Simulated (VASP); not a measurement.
The system is CsCl.

```xyz
2
Lattice="4.0754 0.0000 0.0000 0.0000 4.0754 0.0000 0.0000 0.0000 4.0754" Properties=species:S:1:pos:R:3 pbc="T T T"
Cs    0.0000    0.0000    0.0000
Cl    2.0377    2.0377    2.0377
```

| Quantity | Value |
| --- | --- |
| Program | VASP 6.6.1 |
| Task | relaxation of cell and atoms |
| Functional | r2SCAN |
| Potentials or basis | VASP PAW PBE potentials, release 64 (Cs_sv, Cl) |
| Cutoff | 550 eV |
| k mesh | 6 × 6 × 6 |
| Occupations | gaussian, width 0.0647 eV |
| Spin | no spin polarisation |

At the start: pressure 1.1 GPa; volume 33.84 Å³/atom.

**Question.** How do energy, volume and symmetry change on relaxing?

**Answer.** Over 4 steps the energy falls by 5.3 meV/atom and the volume is 35.56 Å³/atom (+5.1 %); space group Pm-3m (No. 221, to 0.1 Å) before and after.

The path:
```
step  energy change (eV)  largest force (eV/Å)  pressure (GPa)  volume (Å³)
   1              0.0000                0.0000            1.05        67.69
   2             -0.0093                0.0000            0.34        69.89
   3             -0.0104                0.0000           -0.08        71.41
   4             -0.0105                0.0000           -0.01        71.11
```

Final structure:
```xyz
2
Lattice="4.1430 0.0000 0.0000 0.0000 4.1430 0.0000 0.0000 0.0000 4.1430" Properties=species:S:1:pos:R:3 pbc="T T T"
Cs    0.0000    0.0000    0.0000
Cl    2.0715    2.0715    2.0715
```

Caveat: the PAW data sets were made with another functional, which shifts forces and pressure a little.

The r2SCAN cell relaxation behind this (2 atoms in its input) took 4.8 min (wall time) on one MPI rank of Intel Xeon 8259CL. The command was `mpirun -np 1 vasp_std > vasp.out`. The host was shared, so the time is rough.
